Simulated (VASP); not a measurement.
# Tb4S (I4/mmm) in VASP: further runs

The runs below take Tb4S through single point, relaxation of cell and atoms, with PBE.

Everything below comes from runs of VASP 6.6.1. Logs are shortened: lines on timing, memory, paths and dates and some standing lists are left out, and cuts for length are marked.

## Step 1: The cell of the first run

Symmetry: I4/mmm, No. 139, tetragonal system. Conventional cell: a = 7.167 Å, b = 7.167 Å, c = 5.603 Å, α = 90.00°, β = 90.00°, γ = 90.00°. Within 3.7 Å of Tb (site symmetry m2m) lie 3 S at 2.75 to 3.64 Å and 4 Tb at 2.83 to 3.28 Å. Within 3.7 Å of S (site symmetry 4/mmm) lie 12 Tb at 2.75 to 3.64 Å.

The cell was generated, and may not be a known phase.

## Step 2: Single point, PBE

INCAR

```
SYSTEM = Tb4S
PREC = Accurate ; ENCUT = 500
EDIFF = 1E-6 ; ISMEAR = 0
SIGMA = 0.1 ; LREAL = .FALSE.
LASPH = .TRUE. ; NELM = 200
ALGO = Normal ; ISIF = 2
LWAVE = .FALSE. ; LCHARG = .FALSE.
GGA = PE ; NBANDS = 29
GGA_COMPAT = .FALSE. ; LMAXMIX = 6
```

KPOINTS

```
Automatic mesh
0
G
  4 4 4
  0 0 0
```

POSCAR

```
Tb4S
1.0
   -3.5833622700      3.5833622700      2.8016690100
    3.5833622700     -3.5833622700      2.8016690100
    3.5833622700      3.5833622700     -2.8016690100
Tb S
4 1
Direct
    0.7710438400      0.7710438400      0.5420876800
    0.2289561600      0.2289561600      0.4579123200
    0.7710438400      0.2289561600      0.0000000000
    0.2289561600      0.7710438400      0.0000000000
    0.5000000000      0.5000000000      0.0000000000
```

Potentials or basis: VASP PAW PBE potentials, release 64 (Tb_3, S), 4f in core.

On the command line:

```
> cat potpaw_PBE.64/Tb_3/POTCAR potpaw_PBE.64/S/POTCAR > POTCAR
> mpirun -np 1 vasp_std > vasp.out
```

OUTCAR:

```text
SYSTEM = Tb4S
   PREC = Accurate
   ENCUT = 500
   EDIFF = 1E-6
   ISMEAR = 0
   LREAL = .FALSE.
   LASPH = .TRUE.
   NELM = 200
   ISIF = 2
   GGA = PE

 ion  position               nearest neighbor table
   1  0.771  0.771  0.542-   5 2.75   2 2.83   2 2.83   3 3.28   4 3.28
   2  0.229  0.229  0.458-   5 2.75   1 2.83   1 2.83   3 3.28   4 3.28
   3  0.771  0.229  0.000-   5 2.75   4 2.83   4 2.83   1 3.28   2 3.28
   4  0.229  0.771  0.000-   5 2.75   3 2.83   3 2.83   1 3.28   2 3.28
   5  0.500  0.500  0.000-   3 2.75   4 2.75   1 2.75   2 2.75

  LATTYP: Found a body centered tetragonal cell.
 ALAT       =     7.1667245400
 C/A-ratio  =     0.7818548053

  Lattice vectors:

 A1 = (  -3.5833622700,   3.5833622700,   2.8016690100)
 A2 = (   3.5833622700,  -3.5833622700,   2.8016690100)
 A3 = (   3.5833622700,   3.5833622700,  -2.8016690100)

Analysis of symmetry for initial positions (statically):
=====================================================================
 Subroutine PRICEL returns:
 Original cell was already a primitive cell.

 Routine SETGRP: Setting up the symmetry group for a
 body centered tetragonal supercell.

 Subroutine GETGRP returns: Found 16 space group operations
 (whereof 16 operations were pure point group operations)
 out of a pool of 16 trial point group operations.

The static configuration has the point symmetry D_4h.

Analysis of symmetry for dynamics (positions and initial velocities):
=====================================================================
 Subroutine PRICEL returns:
 Original cell was already a primitive cell.

 Routine SETGRP: Setting up the symmetry group for a
 body centered tetragonal supercell.

 Subroutine GETGRP returns: Found 16 space group operations
 (whereof 16 operations were pure point group operations)
 out of a pool of 16 trial point group operations.

The dynamic configuration has the point symmetry D_4h.

 Subroutine INISYM returns: Found 16 space group operations
 (whereof 16 operations are pure point group operations),
 and found     1 'primitive' translations

----------------------------------------------------------------------------------------

                                     Primitive cell

  volume of cell :     143.8992

  direct lattice vectors                    reciprocal lattice vectors
    -3.583362270  3.583362270  2.801669010     0.000000000  0.139533757  0.178465050
     3.583362270 -3.583362270  2.801669010     0.139533757  0.000000000  0.178465050
     3.583362270  3.583362270 -2.801669010     0.139533757  0.139533757  0.000000000

  length of vectors
     5.790537070  5.790537070  5.790537070     0.226537951  0.226537951  0.197330531

  position of ions in fractional coordinates (direct lattice)
     0.771043840  0.771043840  0.542087680
     0.228956160  0.228956160  0.457912320
     0.771043840  0.228956160  0.000000000
     0.228956160  0.771043840  0.000000000
     0.500000000  0.500000000  0.000000000

  ion indices of the primitive-cell ions
   primitive index   ion index
                 1           1
                 2           2
                 3           3
                 4           4
                 5           5

----------------------------------------------------------------------------------------

 KPOINTS: Automatic mesh

Automatic generation of k-mesh.
 Grid dimensions read from file:
 generate k-points for:    4    4    4

 Generating k-lattice:

  Cartesian coordinates                     Fractional coordinates (reciprocal lattice)
     0.000000000  0.034883439  0.044616263     0.250000000  0.000000000  0.000000000
     0.034883439  0.000000000  0.044616263     0.000000000  0.250000000  0.000000000
     0.034883439  0.034883439  0.000000000     0.000000000  0.000000000  0.250000000

  Length of vectors
     0.056634488  0.056634488  0.049332633

  Shift w.r.t. Gamma in fractional coordinates (k-lattice)
     0.000000000  0.000000000  0.000000000

 Subroutine IBZKPT returns following result:
 ===========================================

 Found     13 irreducible k-points:

 Following reciprocal coordinates:
            Coordinates               Weight
  0.000000  0.000000  0.000000      1.000000
  0.250000  0.000000  0.000000      8.000000
  0.500000  0.000000  0.000000      4.000000
  0.250000  0.250000  0.000000      8.000000
  0.500000  0.250000  0.000000     16.000000
 -0.250000  0.250000  0.000000      4.000000
  0.500000  0.500000  0.000000      2.000000
  0.250000  0.250000  0.250000      2.000000
 -0.250000  0.250000  0.250000      4.000000
  0.500000  0.500000  0.250000      4.000000
 -0.250000  0.500000  0.250000      8.000000
 -0.250000 -0.250000  0.250000      2.000000
  0.500000  0.500000  0.500000      1.000000
   k-points           NKPTS =     13   k-points in BZ     NKDIM =     13   number of bands    NBANDS=     29
   number of dos      NEDOS =    301   number of ions     NIONS =      5
   total plane-waves  NPLWV =  74088
   dimension x,y,z NGX =    42 NGY =   42 NGZ =   42
   dimension x,y,z NGXF=    84 NGYF=   84 NGZF=   84
   ions per type =               4   1
   NGX,Y,Z   is equivalent  to a cutoff of  12.06, 12.06, 12.06 a.u.
   NGXF,Y,Z  is equivalent  to a cutoff of  24.12, 24.12, 24.12 a.u.
 SYSTEM =  Tb4S
   PREC   = accura    normal or accurate (medium, high low for compatibility)
   ISTART =      0    job   : 0-new  1-cont  2-samecut
   ICHARG =      2    charge: 1-file 2-atom 10-const
   ISPIN  =      1    spin polarized calculation?
   LNONCOLLINEAR =      F non collinear calculations
   LSORBIT =      F    spin-orbit coupling
   LASPH  =      T    aspherical Exc in radial PAW
   ENCUT  =  500.0 eV  36.75 Ry    6.06 a.u.  10.56 10.56 10.56*2*pi/ulx,y,z
   NELM   =    200;   NELMIN=  2; NELMDL= -5     # of ELM steps
   EDIFF  = 0.1E-05   stopping-criterion for ELM
   LREAL  =      F    real-space projection
   EDIFFG = 0.1E-04   stopping-criterion for IOM
   NSW    =      0    number of steps for IOM
   IBRION =     -1    ionic relax: 0-MD 1-quasi-New 2-CG
   NFREE  =      0    steps in history (QN), initial steepest desc. (CG)
   ISIF   =      2    stress and relaxation
   ISYM   =      2    0-nonsym 1-usesym 2-fastsym
   POTIM  = 0.5000    time-step for ionic-motion
   TEBEG  =    0.0;   TEEND  =   0.0 temperature during run
   PSTRESS=    0.0 pullay stress
   NELECT =      42.0000    total number of electrons
   NUPDOWN=      -1.0000    fix difference up-down
   EMIN   =  10.00;   EMAX   =-10.00  energy-range for DOS
   EFERMI =   0.00;   METHOD = LEGACY
   ISMEAR =     0;   SIGMA  =   0.10  broadening in eV -4-tet -1-fermi 0-gaus
   EFERMI_NEDOS =   21; number of points for ismear=-14 and -15
   IALGO  =     38    algorithm
   IMIX   =      4    mixing-type and parameters
     AMIX     =   0.40;   BMIX     =  1.00
     AMIX_MAG =   1.60;   BMIX_MAG =  1.00
  volume/ion in A,a.u.               =      28.78       194.22
  Fermi-wavevector in a.u.,A,eV,Ry     =   1.085938  2.052126 16.044835  1.179262
  Thomas-Fermi vector in A             =   2.222064
   LORBIT       =      0    0 simple, 1 ext, 2 COOP (PROOUT), +10 PAW based schemes
   GGA     = PE    functional components
   LHFCALC =     F    Hartree Fock is set to
   AEXX    =    0.0000 exact exchange contribution
   IVDW    =     0    specifies the selected vdW correction
   LEPSILON=     F    determine dielectric tensor
   LRPA    =     F    only Hartree local field effects (RPA)
 non-spin polarized calculation
 Gauss-broadening in eV      SIGMA  =   0.10
  energy-cutoff  :      500.00
  volume of cell :      143.90
 maximum number of plane-waves:      3687
   NGX = 21   NGY = 21   NGZ = 21

 number of electron      42.0000000 magnetization

 Free energy of the ion-electron system (eV)
  ---------------------------------------------------
  ext. energy  EPLUGINS =         0.00000000
  ---------------------------------------------------
  free energy    TOTEN  =       -20.52155117 eV

  energy without entropy =      -20.48660231  energy(sigma->0) =      -20.50407674

 E-fermi :   3.6981     XC(G=0):  -9.8326

 val. band max:        3.6216398851   @ k =   0.2500   0.2500   0.0000
 cond. band min:       3.7119159194   @ k =   0.5000   0.0000   0.0000
 fundamental gap:      0.0902760343
 Fermi energy:         3.6981191781

 k-point     1 :       0.0000    0.0000    0.0000
  band No.  band energies     occupation
      1     -20.2969      2.00000
      2     -20.2969      2.00000
      3     -19.3940      2.00000
      4     -19.3940      2.00000
      5     -19.1982      2.00000
      6     -19.0703      2.00000
[... 21 lines left out ...]
     28       7.2784      0.00000
     29       7.5489      0.00000

 k-point     2 :       0.2500    0.0000    0.0000
  band No.  band energies     occupation
      1     -20.0228      2.00000
      2     -20.0019      2.00000
      3     -19.3449      2.00000
      4     -19.2814      2.00000
      5     -19.2502      2.00000
      6     -19.1272      2.00000
[... 21 lines left out ...]
     28       6.3411      0.00000
     29       6.4319      0.00000

 k-point     3 :       0.5000    0.0000    0.0000
  band No.  band energies     occupation
      1     -19.4502      2.00000
      2     -19.4486      2.00000
      3     -19.3065      2.00000
      4     -19.2912      2.00000
      5     -19.2067      2.00000
      6     -19.1235      2.00000
[... 21 lines left out ...]
     28       5.9507      0.00000
     29       5.9878      0.00000

 k-point     4 :       0.2500    0.2500    0.0000
  band No.  band energies     occupation
      1     -19.4778      2.00000
      2     -19.3795      2.00000
      3     -19.3708      2.00000
      4     -19.2681      2.00000
      5     -19.2153      2.00000
      6     -19.0864      2.00000
[... 245 lines left out ...]
     28       5.6912      0.00000
     29       6.2207      0.00000

 k-point    12 :      -0.2500   -0.2500    0.2500
  band No.  band energies     occupation
      1     -19.5333      2.00000
      2     -19.3867      2.00000
      3     -19.3867      2.00000
      4     -19.2561      2.00000
      5     -19.2319      2.00000
      6     -19.0880      2.00000
[... 21 lines left out ...]
     28       5.7884      0.00000
     29       6.0325      0.00000

 k-point    13 :       0.5000    0.5000    0.5000
  band No.  band energies     occupation
      1     -20.3646      2.00000
      2     -20.2343      2.00000
      3     -19.5351      2.00000
      4     -19.4341      2.00000
      5     -19.0678      2.00000
      6     -19.0678      2.00000
[... 21 lines left out ...]
     28       4.8768      0.00000
     29       6.9615      0.00000

------------------------ aborting loop because EDIFF is reached ----------------------------------------

  FORCE on cell =-STRESS in cart. coord.  units (eV):
  Direction    XX          YY          ZZ          XY          YZ          ZX
  --------------------------------------------------------------------------------------
  -------------------------------------------------------------------------------------
  Total       -1.5905116     -1.5905116     13.3505514      0.0000000     -0.0000000      0.0000000
  in kB      -17.7088014    -17.7088014    148.6454209      0.0000000     -0.0000000      0.0000000
  external PRESSURE =      37.7426060 kB  Pullay stress =       0.0000000 kB

 VOLUME and BASIS-vectors are now :
 -----------------------------------------------------------------------------
  energy-cutoff  :      500.00
  volume of cell :      143.90
      direct lattice vectors                 reciprocal lattice vectors
    -3.583362270  3.583362270  2.801669010     0.000000000  0.139533757  0.178465050
     3.583362270 -3.583362270  2.801669010     0.139533757  0.000000000  0.178465050
     3.583362270  3.583362270 -2.801669010     0.139533757  0.139533757  0.000000000

 POSITION                                       TOTAL-FORCE (eV/Angst)
 -----------------------------------------------------------------------------------
      1.94250      1.94250      2.80167        -0.380653     -0.380653      0.000000
      1.64087      1.64087      0.00000         0.380653      0.380653     -0.000000
     -1.94250      1.94250      2.80167         0.380653     -0.380653     -0.000000
      1.94250     -1.94250      2.80167        -0.380653      0.380653     -0.000000
      0.00000      0.00000      2.80167         0.000000      0.000000     -0.000000
 -----------------------------------------------------------------------------------
    total drift:                               -0.000000     -0.000000      0.000000

  FREE ENERGIE OF THE ION-ELECTRON SYSTEM (eV)
  ---------------------------------------------------
  free  energy   TOTEN  =       -20.5215511739 eV

  energy  without entropy=      -20.4866023065  energy(sigma->0) =      -20.50407674
```

It took 1.8 min on 1 thread of AMD EPYC 7R43 (Zen 3), shared host; peak memory 0.22 GiB.

What came out:

```
Free energy            : -20.5216 eV
Pressure               : 3.8 GPa
Largest force          : 0.538 eV/Å
Band gap on the k mesh : zero (bands 21 and 22 overlap by 0.97 eV)
```

Forces in eV/Å, atoms in the order of the input:
```
Tb  -0.381 -0.381  0.000
Tb   0.381  0.381  0.000
Tb   0.381 -0.381  0.000
Tb  -0.381  0.381  0.000
S    0.000  0.000  0.000
```

Caveat: the stress differs along the axes, from -2 to 15 GPa; spin-orbit coupling is left out, which moves the levels of the heavy elements; the 4f electrons are frozen in the core, so they carry no moment and show no levels; the run has no spin polarisation.

## Step 3: Single point, PBE

This run uses another cell than the first one, of 34.05 Å³/atom.

INCAR

```
PREC = Accurate
ENCUT = 500
EDIFF = 1E-6
ISMEAR = 0
SIGMA = 0.1
LREAL = False
LASPH = True
NELM = 200
ALGO = Normal
ISIF = 2
LWAVE = False
LCHARG = True
GGA = PE
LELF = True
LVHAR = True
NBANDS = 29
GGA_COMPAT = False
LMAXMIX = 6
```

KPOINTS

```
Automatic mesh
0
Gamma
  4 4 4
```

POSCAR

```
Tb4S
1.0
   -3.5917429279      3.5917429279      3.2991764534
    3.5917429279     -3.5917429279      3.2991764534
    3.5917429279      3.5917429279     -3.2991764534
Tb S
4 1
Direct
    0.7545610922      0.7545610922      0.5091221845
    0.2454389078      0.2454389078      0.4908778155
    0.7545610922      0.2454389078      0.0000000000
    0.2454389078      0.7545610922      0.0000000000
    0.5000000000      0.5000000000      0.0000000000
```

Potentials or basis: VASP PAW PBE potentials, release 64 (Tb_3, S), 4f in core.

On the command line:

```
> cat potpaw_PBE.64/Tb_3/POTCAR potpaw_PBE.64/S/POTCAR > POTCAR
> mpirun -np 1 vasp_std > vasp.out
```

It took 2.2 min on 1 thread of AMD EPYC 7R43 (Zen 3), shared host; peak memory 0.28 GiB.

Results (log left out):

* Free energy: -21.8410 eV
* Pressure: 0.3 GPa
* Largest force: 0.023 eV/Å
* Band gap on the k mesh: zero (bands 21 and 22 overlap by 0.62 eV)

Forces on the atoms (eV/Å):
```
Tb   0.016  0.016  0.000
Tb  -0.016 -0.016  0.000
Tb  -0.016  0.016  0.000
Tb   0.016 -0.016  0.000
S    0.000  0.000  0.000
```

Stress tensor (GPa, compression positive):
```
0.23 0.00 0.00
0.00 0.23 0.00
0.00 0.00 0.38
```

Levels at points of the mesh, in eV from the Fermi level:
```csv
k point,band 18,band 19,band 20,band 21,band 22,band 23,band 24,band 25
"(0.00, 0.00, 0.00)",-1.40,-0.84,-0.73,-0.47,0.07,0.99,0.99,1.57
"(0.50, 0.00, 0.00)",-1.23,-0.25,-0.12,-0.07,0.39,0.48,0.86,0.93
"(0.50, 0.50, 0.00)",-1.99,-0.66,-0.28,-0.07,0.01,0.40,0.51,0.58
"(0.50, 0.50, 0.50)",-1.27,-1.27,-0.82,-0.82,-0.23,-0.18,0.19,0.65
```

Caveat: spin-orbit coupling is left out, which moves the levels of the heavy elements; the 4f electrons are frozen in the core, so they carry no moment and show no levels; the run has no spin polarisation.

## Step 4: Relaxation of cell and atoms, PBE

INCAR

```
ALGO = Normal ; EDIFF = 1E-7
EDIFFG = -0.04 ; ENCUT = 500
GGA = PE ; GGA_COMPAT = F
IBRION = 2 ; ISIF = 3
ISMEAR = 0 ; LASPH = T
LCHARG = F ; LMAXMIX = 6
LREAL = F ; LWAVE = F
NELM = 200 ; NELMIN = 4
NSW = 90 ; PREC = Accurate
SIGMA = 0.1
```

KPOINTS

```
k-points
0
Gamma
  4 4 4
```

POSCAR

```
Tb4S
1.0
   -3.5833622700      3.5833622700      2.8016690100
    3.5833622700     -3.5833622700      2.8016690100
    3.5833622700      3.5833622700     -2.8016690100
Tb S
4 1
Direct
    0.7710438400      0.7710438400      0.5420876800
    0.2289561600      0.2289561600      0.4579123200
    0.7710438400      0.2289561600      0.0000000000
    0.2289561600      0.7710438400      0.0000000000
    0.5000000000      0.5000000000      0.0000000000
```

On the command line:

```
> cat potpaw_PBE.64/Tb_3/POTCAR potpaw_PBE.64/S/POTCAR > POTCAR
> mpirun -np 1 vasp_std > vasp.out
```

Run time: 10 min. Hardware: 1 thread of AMD EPYC 7R43 (Zen 3), shared host; peak memory 0.24 GiB.

It converged, with:

```yaml
Free_energy: -21.8401 eV
Relaxed_volume: 34.59 Å³/atom
Relaxed_cell: a = 6.088 Å, b = 6.088 Å, c = 6.088 Å, α = 107.43°, β = 107.43°, γ = 113.63°
Space_group_after_relaxing_to_0.1_Å: I4/mmm (No. 139)
Energy_gained_by_relaxing: 263.7 meV/atom
Ionic_steps: 10
Pressure_after_relaxing: -0.1 GPa
Band_gap_on_the_k_mesh: zero (bands 21 and 22 overlap by 0.63 eV)
```

Step by step:
| step | energy change (eV) | largest force (eV/Å) | pressure (GPa) | volume (Å³) |
| --- | --- | --- | --- | --- |
| 1 | 0.0000 | 0.5383 | 3.78 | 143.90 |
| 2 | -0.9959 | 0.9607 | 0.71 | 157.50 |
| 3 | -1.0554 | 0.9244 | 0.36 | 160.79 |
| 4 | -1.0564 | 0.8640 | -0.05 | 167.18 |
| 5 | -1.0729 | 0.8925 | 0.09 | 164.03 |
| 6 | -1.2140 | 0.4953 | 0.35 | 166.28 |
| 7 | -1.2765 | 0.0199 | 0.83 | 168.93 |
| 8 | -1.3116 | 0.1003 | -0.56 | 175.45 |
| 9 | -1.3124 | 0.0865 | -0.38 | 174.56 |
| 10 | -1.3185 | 0.0004 | -0.10 | 172.97 |

Final structure:
```xyz
5
Lattice="-3.6025 3.6025 3.3320 3.6025 -3.6025 3.3320 3.6025 3.6025 -3.3320" Properties=species:S:1:pos:R:3 pbc="T T T"
Tb    1.8314    1.8314    3.3320
Tb    1.7711    1.7711    0.0000
Tb   -1.8314    1.8314    3.3320
Tb    5.4339    1.7711    0.0000
S     3.6025    3.6025    0.0000
```

Levels at points of the mesh, in eV from the Fermi level:
| k point | band 17 | band 18 | band 19 | band 20 | band 21 | band 22 | band 23 | band 24 | band 25 |
| --- | --- | --- | --- | --- | --- | --- | --- | --- | --- |
| (0.00, 0.00, 0.00) | -3.56 | -1.36 | -0.82 | -0.71 | -0.44 | 0.08 | 0.96 | 0.96 | 1.56 |
| (0.50, 0.00, 0.00) | -1.66 | -1.24 | -0.25 | -0.13 | -0.07 | 0.36 | 0.47 | 0.82 | 0.90 |
| (0.50, 0.50, 0.00) | -2.07 | -1.99 | -0.64 | -0.26 | -0.05 | 0.05 | 0.40 | 0.54 | 0.54 |
| (0.50, 0.50, 0.50) | -1.38 | -1.26 | -1.26 | -0.77 | -0.77 | -0.24 | -0.20 | 0.17 | 0.66 |

Caveat: the volume moved by over 15 % at a fixed basis, so the end points are rough; spin-orbit coupling is left out, which moves the levels of the heavy elements; the 4f electrons are frozen in the core, so they carry no moment and show no levels; the run has no spin polarisation. With open d or f shells a metallic result of PBE can be an artefact of self-interaction; +U or a hybrid may open a gap.

[end of part 1 of 2]

The gap in the log of VASP goes by the Fermi energy; the results here count the filled bands.